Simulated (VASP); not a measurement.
# AlN in VASP: a series of runs

Aim: see how the results for AlN move with the level of theory and the settings. Levels: PBE+D4, LDA. Tasks: single point, relaxation of cell and atoms.

All numbers are computed with VASP 6.6.1; they aren't measurements. Logs are shortened: lines on timing, memory, paths and dates and some standing lists are left out, and cuts for length are marked.

### Step 1. The cell of the first run

It takes space group F-43m (No. 216, cubic). The conventional cell has a = 4.369 Å, b = 4.369 Å, c = 4.369 Å, α = 90.00°, β = 90.00°, γ = 90.00°. Within 2.5 Å of Al (site symmetry -43m) lie 4 N at 1.89 Å. Within 2.5 Å of N (site symmetry -43m) lie 4 Al at 1.89 Å.

### Step 2. Single point, PBE+D4

INCAR reads:

```
SYSTEM = AlN
PREC     = Accurate       ! precision mode
ENCUT    = 600            ! plane-wave cutoff, eV
EDIFF    = 1E-6           ! SCF threshold, eV
ISMEAR   = 0              ! smearing method
SIGMA    = 0.01           ! smearing width, eV
LREAL    = .FALSE.        ! projectors in reciprocal space
LASPH    = .TRUE.         ! aspherical terms in the spheres
NELM     = 120            ! most SCF steps
ALGO     = Normal         ! electronic algorithm
ISIF     = 2              ! what is computed and relaxed
LWAVE    = .FALSE.        ! write WAVECAR
LCHARG   = .FALSE.        ! write CHGCAR
GGA      = PE             ! functional
IVDW     = 13             ! dispersion correction
NBANDS   = 11             ! bands
ISYM     = 0            
GGA_COMPAT= .FALSE.
```

KPOINTS reads:

```
Automatic mesh
0
Gamma
  7 7 7
  0.5 0.5 0.5
```

POSCAR reads:

```
AlN
1.0
   -0.0000707728      2.1845510112      2.1845510112
    2.1845510112     -0.0000707728      2.1845510112
    2.1845510112      2.1845510112     -0.0000707728
Al N
1 1
Direct
    0.0000060825      0.0000060825      0.0000060825
    0.7499939175      0.7499939175      0.7499939175
```

Potentials or basis: VASP PAW PBE potentials, release 64 (Al, N).

Launch:

```bash
> cat potpaw_PBE.64/Al/POTCAR potpaw_PBE.64/N/POTCAR > POTCAR
> mpirun -np 1 vasp_std > vasp.out
```

OUTCAR:

```text
SYSTEM = AlN
   PREC = Accurate
   ENCUT = 600
   EDIFF = 1E-6
   ISMEAR = 0
   LREAL = .FALSE.
   LASPH = .TRUE.
   NELM = 120
   ISIF = 2
   GGA = PE
   IVDW = 13
   ISYM = 0

 ion  position               nearest neighbor table
   1  0.000  0.000  0.000-   2 1.89   2 1.89   2 1.89   2 1.89
   2  0.750  0.750  0.750-   1 1.89   1 1.89   1 1.89   1 1.89

IMPORTANT INFORMATION: All symmetrisations will be switched off!
NOSYMM: (Re-)initialisation of all symmetry stuff for point group C_1.

----------------------------------------------------------------------------------------

                                     Primitive cell

  volume of cell :      20.8515

  direct lattice vectors                    reciprocal lattice vectors
    -0.000070773  2.184551011  2.184551011    -0.228868862  0.228876276  0.228876276
     2.184551011 -0.000070773  2.184551011     0.228876276 -0.228868862  0.228876276
     2.184551011  2.184551011 -0.000070773     0.228876276  0.228876276 -0.228868862

  length of vectors
     3.089421669  3.089421669  3.089421669     0.396421059  0.396421059  0.396421059

  position of ions in fractional coordinates (direct lattice)
     0.000006083  0.000006083  0.000006083
     0.749993917  0.749993917  0.749993917

  ion indices of the primitive-cell ions
   primitive index   ion index
                 1           1
                 2           2

----------------------------------------------------------------------------------------

 KPOINTS: Automatic mesh

Automatic generation of k-mesh.
 Grid dimensions read from file:
 generate k-points for:    7    7    7

 Generating k-lattice:

  Cartesian coordinates                     Fractional coordinates (reciprocal lattice)
    -0.032695552  0.032696611  0.032696611     0.142857143  0.000000000 -0.000000000
     0.032696611 -0.032695552  0.032696611     0.000000000  0.142857143 -0.000000000
     0.032696611  0.032696611 -0.032695552     0.000000000  0.000000000  0.142857143

  Length of vectors
     0.056631580  0.056631580  0.056631580

  Shift w.r.t. Gamma in fractional coordinates (k-lattice)
     0.500000000  0.500000000  0.500000000

 Subroutine IBZKPT returns following result:
 ===========================================

 Found    172 irreducible k-points:

 Following reciprocal coordinates:
            Coordinates               Weight
  0.071429  0.071429  0.071429      2.000000
  0.214286  0.071429  0.071429      2.000000
  0.071429  0.214286  0.071429      2.000000
  0.071429  0.071429  0.214286      2.000000
  0.357143  0.071429  0.071429      2.000000
  0.071429  0.357143  0.071429      2.000000
[... 16 lines left out ...]
  0.357143  0.214286  0.071429      2.000000
 -0.357143 -0.071429 -0.214286      2.000000
 [... further k-points ...]
   k-points           NKPTS =    172   k-points in BZ     NKDIM =    172   number of bands    NBANDS=     11
   number of dos      NEDOS =    301   number of ions     NIONS =      2
   total plane-waves  NPLWV =  21952
   dimension x,y,z NGX =    28 NGY =   28 NGZ =   28
   dimension x,y,z NGXF=    56 NGYF=   56 NGZF=   56
   ions per type =               1   1
   NGX,Y,Z   is equivalent  to a cutoff of  15.07, 15.07, 15.07 a.u.
   NGXF,Y,Z  is equivalent  to a cutoff of  30.13, 30.13, 30.13 a.u.
 SYSTEM =  AlN
   PREC   = accura    normal or accurate (medium, high low for compatibility)
   ISTART =      0    job   : 0-new  1-cont  2-samecut
   ICHARG =      2    charge: 1-file 2-atom 10-const
   ISPIN  =      1    spin polarized calculation?
   LNONCOLLINEAR =      F non collinear calculations
   LSORBIT =      F    spin-orbit coupling
   LASPH  =      T    aspherical Exc in radial PAW
   ENCUT  =  600.0 eV  44.10 Ry    6.64 a.u.   6.17  6.17  6.17*2*pi/ulx,y,z
   NELM   =    120;   NELMIN=  2; NELMDL= -5     # of ELM steps
   EDIFF  = 0.1E-05   stopping-criterion for ELM
   LREAL  =      F    real-space projection
   EDIFFG = 0.1E-04   stopping-criterion for IOM
   NSW    =      0    number of steps for IOM
   IBRION =     -1    ionic relax: 0-MD 1-quasi-New 2-CG
   NFREE  =      0    steps in history (QN), initial steepest desc. (CG)
   ISIF   =      2    stress and relaxation
   ISYM   =      0    0-nonsym 1-usesym 2-fastsym
   POTIM  = 0.5000    time-step for ionic-motion
   TEBEG  =    0.0;   TEEND  =   0.0 temperature during run
   PSTRESS=    0.0 pullay stress
   NELECT =       8.0000    total number of electrons
   NUPDOWN=      -1.0000    fix difference up-down
   EMIN   =  10.00;   EMAX   =-10.00  energy-range for DOS
   EFERMI =   0.00;   METHOD = LEGACY
   ISMEAR =     0;   SIGMA  =   0.01  broadening in eV -4-tet -1-fermi 0-gaus
   EFERMI_NEDOS =   21; number of points for ismear=-14 and -15
   IALGO  =     38    algorithm
   IMIX   =      4    mixing-type and parameters
     AMIX     =   0.40;   BMIX     =  1.00
     AMIX_MAG =   1.60;   BMIX_MAG =  1.00
  volume/ion in A,a.u.               =      10.43        70.36
  Fermi-wavevector in a.u.,A,eV,Ry     =   1.189576  2.247973 19.253489  1.415092
  Thomas-Fermi vector in A             =   2.325680
   LORBIT       =      0    0 simple, 1 ext, 2 COOP (PROOUT), +10 PAW based schemes
   GGA     = PE    functional components
   LHFCALC =     F    Hartree Fock is set to
   AEXX    =    0.0000 exact exchange contribution
   IVDW    =    13    specifies the selected vdW correction
   LEPSILON=     F    determine dielectric tensor
   LRPA    =     F    only Hartree local field effects (RPA)
 non-spin polarized calculation
 Gauss-broadening in eV      SIGMA  =   0.01
  energy-cutoff  :      600.00
  volume of cell :       20.85
 maximum number of plane-waves:       704
 NGX is ok and might be reduce to    28

 number of electron       7.9999999 magnetization

 Free energy of the ion-electron system (eV)
  ---------------------------------------------------
  ext. energy  EPLUGINS =         0.00000000
  ---------------------------------------------------
  free energy    TOTEN  =       -14.84246626 eV

  energy without entropy =      -14.84246626  energy(sigma->0) =      -14.84246626

 E-fermi :   6.0515     XC(G=0): -10.9303

 val. band max:        5.9349870332   @ k =   0.0714   0.0714   0.0714
 cond. band min:       9.5850061288   @ k =   0.5000   0.5000   0.0714
 fundamental gap:      3.6500190955
 Fermi energy:         6.0514799960

 k-point     1 :       0.0714    0.0714    0.0714
  band No.  band energies     occupation
      1      -8.9395      2.00000
      2       5.5165      2.00000
      3       5.9350      2.00000
      4       5.9350      2.00000
      5      10.5212      0.00000
      6      18.3061      0.00000
      7      18.5923      0.00000
      8      18.5923      0.00000
      9      22.7882      0.00000
     10      22.7882      0.00000
     11      24.5614      0.00000

 k-point     2 :       0.2143    0.0714    0.0714
  band No.  band energies     occupation
      1      -8.5545      2.00000
      2       4.0168      2.00000
      3       5.5336      2.00000
      4       5.9173      2.00000
      5      11.7674      0.00000
      6      17.5478      0.00000
      7      18.4407      0.00000
      8      18.7841      0.00000
      9      20.8290      0.00000
     10      22.3791      0.00000
     11      24.7553      0.00000

 k-point     3 :       0.0714    0.2143    0.0714
  band No.  band energies     occupation
      1      -8.5545      2.00000
      2       4.0168      2.00000
      3       5.5336      2.00000
      4       5.9173      2.00000
      5      11.7674      0.00000
      6      17.5478      0.00000
      7      18.4407      0.00000
      8      18.7841      0.00000
      9      20.8290      0.00000
     10      22.3791      0.00000
     11      24.7553      0.00000

 k-point     4 :       0.0714    0.0714    0.2143
  band No.  band energies     occupation
      1      -8.5545      2.00000
      2       4.0168      2.00000
      3       5.5336      2.00000
      4       5.9173      2.00000
      5      11.7674      0.00000
      6      17.5478      0.00000
      7      18.4407      0.00000
      8      18.7841      0.00000
      9      20.8290      0.00000
     10      22.3791      0.00000
     11      24.7553      0.00000

 k-point     5 :       0.3571    0.0714    0.0714
  band No.  band energies     occupation
      1      -7.7329      2.00000
      2       1.7907      2.00000
      3       5.2462      2.00000
      4       5.7055      2.00000
      5      13.0321      0.00000
      6      16.2481      0.00000
      7      17.8329      0.00000
      8      17.8817      0.00000
      9      22.1450      0.00000
     10      23.4509      0.00000
     11      24.4920      0.00000

 k-point     6 :       0.0714    0.3571    0.0714
  band No.  band energies     occupation
      1      -7.7329      2.00000
      2       1.7907      2.00000
      3       5.2462      2.00000
      4       5.7055      2.00000
      5      13.0321      0.00000
      6      16.2481      0.00000
      7      17.8329      0.00000
      8      17.8817      0.00000
      9      22.1450      0.00000
     10      23.4509      0.00000
     11      24.4920      0.00000

 k-point     7 :       0.0714    0.0714    0.3571
  band No.  band energies     occupation
      1      -7.7329      2.00000
      2       1.7907      2.00000
      3       5.2462      2.00000
      4       5.7055      2.00000
      5      13.0321      0.00000
      6      16.2481      0.00000
      7      17.8329      0.00000
      8      17.8817      0.00000
      9      22.1450      0.00000
     10      23.4509      0.00000
     11      24.4920      0.00000

 k-point     8 :       0.5000    0.0714    0.0714
  band No.  band energies     occupation
      1      -6.9947      2.00000
      2       0.3085      2.00000
      3       5.1799      2.00000
      4       5.4743      2.00000
      5      13.5729      0.00000
      6      15.2215      0.00000
      7      17.2905      0.00000
      8      17.6278      0.00000
      9      24.1230      0.00000
     10      25.0095      0.00000
     11      25.9344      0.00000
[... 141 lines left out ...]
 k-point    19 :       0.0714    0.0714   -0.0714
  band No.  band energies     occupation
      1      -8.7433      2.00000
      2       4.7593      2.00000
      3       5.7342      2.00000
      4       5.8095      2.00000
      5      11.2535      0.00000
      6      17.7861      0.00000
      7      18.7188      0.00000
      8      18.8149      0.00000
      9      20.6192      0.00000
     10      23.3059      0.00000
     11      24.8871      0.00000

 k-point    20 :       0.2143    0.2143    0.0714
  band No.  band energies     occupation
      1      -8.3676      2.00000
      2       3.8265      2.00000
      3       5.3951      2.00000
      4       5.4427      2.00000
      5      12.0685      0.00000
      6      17.0118      0.00000
      7      18.0401      0.00000
      8      19.2344      0.00000
      9      19.6900      0.00000
     10      24.2321      0.00000
     11      26.0377      0.00000

 k-point    21 :      -0.2143   -0.0714   -0.2143
  band No.  band energies     occupation
      1      -8.3676      2.00000
      2       3.8265      2.00000
      3       5.3951      2.00000
      4       5.4427      2.00000
      5      12.0685      0.00000
      6      17.0118      0.00000
      7      18.0401      0.00000
      8      19.2344      0.00000
      9      19.6900      0.00000
     10      24.2321      0.00000
     11      26.0377      0.00000

 k-point    22 :       0.0714    0.2143    0.2143
  band No.  band energies     occupation
      1      -8.3676      2.00000
      2       3.8265      2.00000
      3       5.3951      2.00000
      4       5.4427      2.00000
      5      12.0685      0.00000
      6      17.0118      0.00000
      7      18.0401      0.00000
      8      19.2344      0.00000
      9      19.6900      0.00000
     10      24.2321      0.00000
     11      26.0377      0.00000

 k-point    23 :       0.3571    0.2143    0.0714
  band No.  band energies     occupation
      1      -7.7054      2.00000
      2       2.4391      2.00000
      3       4.6915      2.00000
      4       5.2770      2.00000
      5      12.5941      0.00000
      6      16.4237      0.00000
      7      16.9681      0.00000
      8      19.2996      0.00000
      9      20.5953      0.00000
     10      25.1441      0.00000
     11      26.9630      0.00000

 k-point    24 :      -0.3571   -0.0714   -0.2143
  band No.  band energies     occupation
      1      -7.7054      2.00000
      2       2.4391      2.00000
      3       4.6915      2.00000
      4       5.2770      2.00000
      5      12.5941      0.00000
      6      16.4237      0.00000
      7      16.9681      0.00000
      8      19.2996      0.00000
      9      20.5953      0.00000
     10      25.1441      0.00000
     11      26.9630      0.00000

 [... further k-points ...]

------------------------ aborting loop because EDIFF is reached ----------------------------------------

  DFT-D4 for vdW energy calculation

  Edisp (eV):   -0.61511

  FORCE on cell =-STRESS in cart. coord.  units (eV):
  Direction    XX          YY          ZZ          XY          YZ          ZX
  --------------------------------------------------------------------------------------
  -------------------------------------------------------------------------------------
  Total      -0.05145    -0.05145    -0.05145    -0.00012    -0.00012    -0.00012
  in kB      -3.95304    -3.95303    -3.95303    -0.00934    -0.00935    -0.00935
  external pressure =       -3.95 kB  Pullay stress =        0.00 kB

 VOLUME and BASIS-vectors are now :
 -----------------------------------------------------------------------------
  energy-cutoff  :      600.00
  volume of cell :       20.85
      direct lattice vectors                 reciprocal lattice vectors
    -0.000070773  2.184551011  2.184551011    -0.228868862  0.228876276  0.228876276
     2.184551011 -0.000070773  2.184551011     0.228876276 -0.228868862  0.228876276
     2.184551011  2.184551011 -0.000070773     0.228876276  0.228876276 -0.228868862

 POSITION                                       TOTAL-FORCE (eV/Angst)
 -----------------------------------------------------------------------------------
      0.00003      0.00003      0.00003         0.000002      0.000002      0.000002
      3.27675      3.27675      3.27675        -0.000002     -0.000002     -0.000002
 -----------------------------------------------------------------------------------
    total drift:                                0.000001      0.000001      0.000000

  FREE ENERGIE OF THE ION-ELECTRON SYSTEM (eV)
  ---------------------------------------------------
  free  energy   TOTEN  =       -15.4575722896 eV

  energy  without entropy=      -15.4575722896  energy(sigma->0) =      -15.45757229
```

It took 35 s on 1 thread of Intel Xeon 8481C, shared host; peak memory 0.18 GiB.

Results:

```yaml
Free_energy: -15.4576 eV
Pressure: -0.4 GPa
Band_gap_on_the_k_mesh: 3.65 eV (least direct gap 4.59 eV)
Dispersion_energy_per_atom: -0.308 eV
```

Caveat: a shifted mesh leaves out Γ, where band edges can lie. A k mesh can miss the band edges.

(Part 1 of 2 ends here.)
